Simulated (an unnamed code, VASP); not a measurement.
# C13O in VASP and in the unnamed code

```
C O
1.0
     4.93269    0.00000    0.00000
     0.00000    8.52230    0.00000
     0.00000    0.00000   22.94161
C O
13 1
Direct
  0.00000 0.00000 0.17436
  0.50000 0.00000 0.17436
  0.25000 0.00000 0.20539
  0.75000 0.00000 0.20539
  0.25000 0.00000 0.26746
  0.75000 0.00000 0.26746
  0.00000 0.00000 0.29771
  0.50000 0.00000 0.29771
  0.00000 0.00000 0.36262
  0.50000 0.00000 0.36262
  0.25000 0.00000 0.38975
  0.75000 0.00000 0.38975
  0.12500 0.90912 0.46647
  0.12500 0.09088 0.46647
```

Alike in both runs: task single point; functional PBE; k mesh 6 × 3 × 1; occupations gaussian, width 0.1 eV; no spin polarisation.

|  | VASP | unnamed code |
| --- | --- | --- |
| version | VASP 6.6.1 | unnamed code |
| potentials or method | VASP PAW PBE potentials, release 64 (C, O) | scalar-relativistic, plane waves, PAW |
| plane-wave cutoff (eV) | 520 | 420 |
| valence electrons in the cell | 58 | 58 |

The unnamed code gave:

| Property | Result |
| --- | --- |
| gap on the k mesh at the Fermi level (eV) | none |
| rms of the force components (eV/Å) | 2.061 |
| work function, face that differs most (eV) | 6.21 |

Problem. What did VASP give for the same quantities?

Solution. gap on the k mesh at the Fermi level (eV): none; rms of the force components (eV/Å): 2.037; work function, face that differs most (eV): 6.21.

Atom by atom the forces differ by 0.030 eV/Å (rms over components). A gap of «none» marks a metal or a gap that the smearing closes.

Run times:

- unnamed code: 17 s of wall time on 1 thread of an AMD EPYC 9R45 (Zen 5), started by `dft run input.yaml --threads 1 --pin off --max-ram 3072MiB --backend cpu --events-out ev --progress --plain --runs-dir out`.

Each time is that of a single run on a host shared with other jobs, which can slow it. A run may also have computed things that aren't shown. The unnamed code was a development build.
